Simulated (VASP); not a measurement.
# Li2Se (Fm-3m) in VASP: G0W0 quasiparticle levels with PBE

Aim: the G0W0 quasiparticle levels of Li2Se with PBE.

Everything below comes from runs of VASP 6.6.1. Logs are shortened: lines on timing, memory, paths and dates and some standing lists are left out, and cuts for length are marked.

**1. The cell of the first run**

It takes space group Fm-3m (No. 225, cubic). The conventional cell has a = 5.987 Å, b = 5.987 Å, c = 5.987 Å, α = 90.00°, β = 90.00°, γ = 90.00°. Li (site symmetry -43m) has 4 Se at 2.59 Å and 6 Li at 2.99 Å within 3.4 Å. Se (site symmetry m-3m) has 8 Li at 2.59 Å within 3.4 Å.

**2. G0W0 quasiparticle levels, PBE**

The input, POSCAR:

```
Li2Se
1.0
    0.0000000000      2.9934588661      2.9934588661
    2.9934588661      0.0000000000      2.9934588661
    2.9934588661      2.9934588661      0.0000000000
Li Se
2 1
Direct
    0.2500000000      0.2500000000      0.2500000000
    0.7500000000      0.7500000000      0.7500000000
    0.0000000000      0.0000000000      0.0000000000
```

The input, INCAR.step1:

```
ALGO     = Normal         # electronic algorithm
EDIFF    = 1E-8           # SCF threshold, eV
ENCUT    = 500            # plane-wave cutoff, eV
GGA      = PE             # functional
ISMEAR   = 0              # smearing method
LASPH    = True           # aspherical terms in the spheres
LCHARG   = False          # write CHGCAR
LREAL    = False          # projectors in reciprocal space
LWAVE    = True           # write WAVECAR
NELM     = 60             # most SCF steps
PREC     = Accurate       # precision mode
SIGMA    = 0.01           # smearing width, eV
```

The input, INCAR.step2:

```
ALGO     = Exact          # electronic algorithm
EDIFF    = 1E-8           # SCF threshold, eV
ENCUT    = 500            # plane-wave cutoff, eV
GGA      = PE             # functional
ISMEAR   = 0              # smearing method
ISTART   = 1            
LASPH    = True           # aspherical terms in the spheres
LCHARG   = False          # write CHGCAR
LOPTICS  = True           # frequency-dependent dielectric function
LREAL    = False          # projectors in reciprocal space
LWAVE    = True           # write WAVECAR
NBANDS   = 75             # bands
NELM     = 1              # most SCF steps
PREC     = Accurate       # precision mode
SIGMA    = 0.01           # smearing width, eV
```

The input, INCAR.step3:

```
ALGO     = EVGW0          # electronic algorithm
EDIFF    = 1E-8           # SCF threshold, eV
ENCUT    = 500            # plane-wave cutoff, eV
ENCUTGW  = 150.0          # cutoff of the response function
GGA      = PE             # functional
ISMEAR   = 0              # smearing method
ISTART   = 1            
LASPH    = True           # aspherical terms in the spheres
LCHARG   = False          # write CHGCAR
LREAL    = False          # projectors in reciprocal space
LWAVE    = False          # write WAVECAR
NBANDS   = 75             # bands
NBANDSGW = 12           
NELMGW   = 1            
NOMEGA   = 96             # frequency points
OMEGAMAX = 20           
PREC     = Accurate       # precision mode
PRECFOCK = Fast         
SIGMA    = 0.01           # smearing width, eV
```

The input, KPOINTS:

```
k-points
0
Gamma
  4 4 4
```

Potentials or basis: VASP PAW PBE potentials, release 64 (Li_GW, Se_GW).

Run with:

```console
> cat potpaw_PBE.64/Li_GW/POTCAR potpaw_PBE.64/Se_GW/POTCAR > POTCAR
> cp INCAR.step1 INCAR
> mpirun -np 1 vasp_std > vasp.out
> cp INCAR.step2 INCAR
> mpirun -np 1 vasp_std > vasp.out
> cp INCAR.step3 INCAR
> mpirun -np 1 vasp_std > vasp.out
```

OUTCAR:

```text
EDIFF = 1E-8
   ENCUT = 500
   ENCUTGW = 150.0
   GGA = PE
   ISMEAR = 0
   ISTART = 1
   LASPH = True
   LREAL = False
   NELMGW = 1
   PREC = Accurate
   PRECFOCK = Fast

 ion  position               nearest neighbor table
   1  0.250  0.250  0.250-   3 2.59   3 2.59   3 2.59   3 2.59   2 2.99   2 2.99   2 2.99   2 2.99
                             2 2.99   2 2.99
   2  0.750  0.750  0.750-   3 2.59   3 2.59   3 2.59   3 2.59   1 2.99   1 2.99   1 2.99   1 2.99
                             1 2.99   1 2.99
   3  0.000  0.000  0.000-   1 2.59   2 2.59   2 2.59   2 2.59   2 2.59   1 2.59   1 2.59   1 2.59

  LATTYP: Found a face centered cubic cell.
 ALAT       =     5.9869177322

  Lattice vectors:

 A1 = (   0.0000000000,   2.9934588661,   2.9934588661)
 A2 = (   2.9934588661,   0.0000000000,   2.9934588661)
 A3 = (   2.9934588661,   2.9934588661,   0.0000000000)

Analysis of symmetry for initial positions (statically):
=====================================================================
 Subroutine PRICEL returns:
 Original cell was already a primitive cell.

 Routine SETGRP: Setting up the symmetry group for a
 face centered cubic supercell.

 Subroutine GETGRP returns: Found 48 space group operations
 (whereof 48 operations were pure point group operations)
 out of a pool of 48 trial point group operations.

The static configuration has the point symmetry O_h .

Analysis of symmetry for dynamics (positions and initial velocities):
=====================================================================
 Subroutine PRICEL returns:
 Original cell was already a primitive cell.

 Routine SETGRP: Setting up the symmetry group for a
 face centered cubic supercell.

 Subroutine GETGRP returns: Found 48 space group operations
 (whereof 48 operations were pure point group operations)
 out of a pool of 48 trial point group operations.

The dynamic configuration has the point symmetry O_h .

 Subroutine INISYM returns: Found 48 space group operations
 (whereof 48 operations are pure point group operations),
 and found     1 'primitive' translations

----------------------------------------------------------------------------------------

                                     Primitive cell

  volume of cell :      53.6475

  direct lattice vectors                    reciprocal lattice vectors
     0.000000000  2.993458866  2.993458866    -0.167030857  0.167030857  0.167030857
     2.993458866  0.000000000  2.993458866     0.167030857 -0.167030857  0.167030857
     2.993458866  2.993458866  0.000000000     0.167030857  0.167030857 -0.167030857

  length of vectors
     4.233390127  4.233390127  4.233390127     0.289305931  0.289305931  0.289305931

  position of ions in fractional coordinates (direct lattice)
     0.250000000  0.250000000  0.250000000
     0.750000000  0.750000000  0.750000000
     0.000000000  0.000000000  0.000000000

  ion indices of the primitive-cell ions
   primitive index   ion index
                 1           1
                 2           2
                 3           3

----------------------------------------------------------------------------------------

 KPOINTS: k-points

Automatic generation of k-mesh.
 Grid dimensions read from file:
 generate k-points for:    4    4    4

 Generating k-lattice:

  Cartesian coordinates                     Fractional coordinates (reciprocal lattice)
    -0.041757714  0.041757714  0.041757714     0.250000000  0.000000000  0.000000000
     0.041757714 -0.041757714  0.041757714     0.000000000  0.250000000  0.000000000
     0.041757714  0.041757714 -0.041757714     0.000000000  0.000000000  0.250000000

  Length of vectors
     0.072326483  0.072326483  0.072326483

  Shift w.r.t. Gamma in fractional coordinates (k-lattice)
     0.000000000  0.000000000  0.000000000

 Subroutine IBZKPT returns following result:
 ===========================================

 Found      8 irreducible k-points:

 Following reciprocal coordinates:
            Coordinates               Weight
  0.000000  0.000000  0.000000      1.000000
  0.250000  0.000000  0.000000      8.000000
  0.500000  0.000000  0.000000      4.000000
  0.250000  0.250000  0.000000      6.000000
  0.500000  0.250000  0.000000     24.000000
 -0.250000  0.250000  0.000000     12.000000
  0.500000  0.500000  0.000000      3.000000
 -0.250000  0.500000  0.250000      6.000000
   k-points           NKPTS =      8   k-points in BZ     NKDIM =     64   number of bands    NBANDS=     75
   number of dos      NEDOS =    301   number of ions     NIONS =      3
   total plane-waves  NPLWV =  32768
   dimension x,y,z NGX =    32 NGY =   32 NGZ =   32
   dimension x,y,z NGXF=    64 NGYF=   64 NGZF=   64
   ions per type =               2   1
   NGX,Y,Z   is equivalent  to a cutoff of  12.57, 12.57, 12.57 a.u.
   NGXF,Y,Z  is equivalent  to a cutoff of  25.13, 25.13, 25.13 a.u.
 SYSTEM =  unknown system
   PREC   = accura    normal or accurate (medium, high low for compatibility)
   ISTART =      1    job   : 0-new  1-cont  2-samecut
   ICHARG =      0    charge: 1-file 2-atom 10-const
   ISPIN  =      1    spin polarized calculation?
   LNONCOLLINEAR =      F non collinear calculations
   LSORBIT =      F    spin-orbit coupling
   LASPH  =      T    aspherical Exc in radial PAW
   ENCUT  =  500.0 eV  36.75 Ry    6.06 a.u.   7.72  7.72  7.72*2*pi/ulx,y,z
   NELM   =     60;   NELMIN=  2; NELMDL=  0     # of ELM steps
   EDIFF  = 0.1E-07   stopping-criterion for ELM
   LREAL  =      F    real-space projection
   EDIFFG = 0.1E-06   stopping-criterion for IOM
   NSW    =      0    number of steps for IOM
   IBRION =     -1    ionic relax: 0-MD 1-quasi-New 2-CG
   NFREE  =      0    steps in history (QN), initial steepest desc. (CG)
   ISIF   =      0    stress and relaxation
   ISYM   =      3    0-nonsym 1-usesym 2-fastsym
   POTIM  = 0.5000    time-step for ionic-motion
   TEBEG  =    0.0;   TEEND  =   0.0 temperature during run
   PSTRESS=    0.0 pullay stress
   NELECT =       8.0000    total number of electrons
   NUPDOWN=      -1.0000    fix difference up-down
   EMIN   =  10.00;   EMAX   =-10.00  energy-range for DOS
   EFERMI =   0.00;   METHOD = LEGACY
   ISMEAR =     0;   SIGMA  =   0.01  broadening in eV -4-tet -1-fermi 0-gaus
   EFERMI_NEDOS =   21; number of points for ismear=-14 and -15
   IALGO  =     38    algorithm
   IMIX   =      4    mixing-type and parameters
     AMIX     =   0.40;   BMIX     =  1.00
     AMIX_MAG =   1.60;   BMIX_MAG =  1.00
  volume/ion in A,a.u.               =      17.88       120.68
  Fermi-wavevector in a.u.,A,eV,Ry     =   0.868137  1.640541 10.254189  0.753662
  Thomas-Fermi vector in A             =   1.986772
   LORBIT       =      0    0 simple, 1 ext, 2 COOP (PROOUT), +10 PAW based schemes
   GGA     = PE    functional components
   LHFCALC =     T    Hartree Fock is set to
   PRECFOCK=fast      Normal, Fast or Accurate (Low or Medium for compatibility)
   ENCUT4O =  -1.0   cutoff for four orbital integrals eV
   NKREDX  =     1    reduce k-point grid by
   NKREDY  =     1    reduce k-point grid by
   NKREDZ  =     1    reduce k-point grid by
   AEXX    =    1.0000 exact exchange contribution
   HFSCREEN=    0.0000 screening length (either q_TF or 0.3 A-1)
   HFSCREENC=   0.0000 screening length for correlation (either q_TF or 0.3 A-1)
   ENCUTFOCK=  -1.0 apply spherical cutoff to Coloumb kernel
   IVDW    =     0    specifies the selected vdW correction
   LEPSILON=     F    determine dielectric tensor
   LRPA    =     F    only Hartree local field effects (RPA)
   LRPAFORCE           =     F    calculate RPA forces
   ENCUTGW             = 150.0    cutoff for response function in eV
   ENCUTGWSOFT         = 120.0    soft cutoff for Coulomb kernel in GW response function in eV
   ENCUTLF             =  -1.0    cutoff for local field effects
   NELMGW              =     1    number of iterations in solving QP/BSE equation
   NELMHF              =     1    number of iterations in the inner HF iteration
   NKREDLFX            =     1    NKREDLFY  =   1   NKREDLFZ  =   1
 non-spin polarized calculation
 Gauss-broadening in eV      SIGMA  =   0.01
  energy-cutoff  :      500.00
  volume of cell :       53.65
 maximum number of plane-waves:      1380
 NGX is ok and might be reduce to    32
  NGX = 18; NGY = 18; NGZ = 18
   NGX = 15   NGY = 15   NGZ = 15
 maximum number of plane-waves:       229
 NGX is ok and might be reduce to    18

 QP shifts <psi_nk| G(iteration)W_0 |psi_nk>: iteration 1
 for sc-GW calculations column KS-energies equals QP-energies in previous step
 and V_xc(KS)=  KS-energies - (<T + V_ion + V_H > + <T+V_H+V_ion>^1  + <V_x>^1)

 k-point   1 :       0.0000    0.0000    0.0000
  band No.  KS-energies  QP-energies   sigma(KS)   V_xc(KS)     V^pw_x(r,r')   Z            occupation Imag(sigma)

      1     -12.0184     -12.8501     -13.5851     -12.3879     -19.7568       0.6947       2.0000       1.3418
      2      -0.5977      -1.5679     -13.0347     -11.7857     -14.6491       0.7768       2.0000       0.0413
      3      -0.5977      -1.5679     -13.0347     -11.7857     -14.6491       0.7768       2.0000       0.0413
      4      -0.5977      -1.5679     -13.0347     -11.7857     -14.6491       0.7768       2.0000       0.0413
      5       2.8096       3.3455      -6.9215      -7.5935      -3.6313       0.7976       0.0000      -0.0519
      6       5.0242       5.7630      -6.7738      -7.7025      -3.3100       0.7954       0.0000      -0.0574
      7       5.0242       5.7630      -6.7738      -7.7025      -3.3100       0.7954       0.0000      -0.0574
      8       5.0242       5.7630      -6.7738      -7.7025      -3.3100       0.7954       0.0000      -0.0574
      9      10.0063      10.6230      -7.6417      -8.4503      -3.4767       0.7627       0.0000      -0.1533
     10      10.0063      10.6230      -7.6417      -8.4503      -3.4767       0.7627       0.0000      -0.1533
     11      10.3573      10.7351      -5.9955      -6.4990      -1.3164       0.7504       0.0000      -0.2639
     12      10.3573      10.7351      -5.9955      -6.4990      -1.3164       0.7504       0.0000      -0.2639

 k-point   2 :       0.2500    0.0000    0.0000
  band No.  KS-energies  QP-energies   sigma(KS)   V_xc(KS)     V^pw_x(r,r')   Z            occupation Imag(sigma)
[... 97 lines left out ...]
      1     -11.5203     -12.1430     -13.6783     -12.8534     -19.9018       0.7550       2.0000       1.2904
      2      -2.5206      -3.6933     -11.9245     -10.3643     -14.0023       0.7516       2.0000       0.0583
      3      -2.5206      -3.6933     -11.9245     -10.3643     -14.0023       0.7516       2.0000       0.0583
      4      -2.3751      -3.4790     -11.5526     -10.0996     -13.4565       0.7597       2.0000       0.0533
      5       4.5625       4.9829      -7.4319      -7.9625      -4.1200       0.7924       0.0000      -0.0588
      6       5.8027       6.4905      -6.6226      -7.5036      -2.7512       0.7808       0.0000      -0.0747
      7       7.4569       8.1546      -7.3560      -8.2617      -3.4462       0.7704       0.0000      -0.0853
      8       7.4569       8.1546      -7.3560      -8.2617      -3.4462       0.7704       0.0000      -0.0853
      9      10.5374      11.1706      -7.7657      -8.6358      -2.9352       0.7276       0.0000      -0.2598
     10      10.5374      11.1706      -7.7657      -8.6358      -2.9352       0.7276       0.0000      -0.2598
     11      11.4446      12.3714      -7.6295      -8.8545      -3.1290       0.7566       0.0000      -0.2055
     12      13.2101      14.0229      -7.9742      -9.0183      -3.2563       0.7785       0.0000      -0.4194
```

Wall time 3.5 min (1 thread of Intel Xeon Platinum 8375C at 2.90GHz (Ice Lake), shared host); peak memory 0.55 GiB.

What came out:

```
Quasiparticle gap                                   : 4.31 eV
Least direct quasiparticle gap                      : 4.91 eV
Band gap of the starting levels on the mesh         : 2.96 eV
Least direct gap of the starting levels on the mesh : 3.41 eV
```

Caveat: the k points lie up to 0.45 Å⁻¹ apart; bands, screening cutoff and mesh are small and nothing is extrapolated, so the quasiparticle values aren't converged.
